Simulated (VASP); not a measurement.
Crystal: YN.

```
Y N
1.0
     3.35472    0.00000    0.00000
    -1.67736    2.90527    0.00000
     0.00000    0.00000    3.05286
Y N
1 1
Direct
  0.00000 0.00000 0.00000
  0.66667 0.33333 0.50000
```

Base run:

| Item | Value |
| --- | --- |
| Program | VASP 6.6.1 |
| Functional | PBE |
| Potentials or basis | VASP PAW PBE potentials, release 64 (Y_sv, N) |
| Cutoff | 600 eV |
| k mesh | 12 × 12 × 10 |
| Occupations | gaussian, width 0.05 eV |
| Spin | no spin polarisation |

Its results: band gap on the k mesh 0.09 eV; pressure -0.2 GPa.

Q: The run is repeated on the same cell with these changes: dispersion from none to D3(BJ). What comes out?

A: Band gap on the k mesh 0.09 eV; pressure -3.7 GPa.

Dispersion adds attraction, which lowers the pressure at fixed volume and, as a term added to the energy, leaves the levels alone.

Caveats: semilocal functionals underestimate gaps, and a narrow one can read as zero; three body term missing (at least some runs); the cell stands under tension (at least some runs).

A k mesh can miss the band edges.

Wall times with 2 atoms in the input: PBE+D3(BJ) single point, 30 s; PBE single point, 32 s. They ran on one MPI rank of Intel Xeon Platinum 8488C (Sapphire Rapids). Launch command: `mpirun -np 1 vasp_std > vasp.out`. The times give a sense of scale, and aren't a controlled comparison. The hosts were shared, so the times are rough.
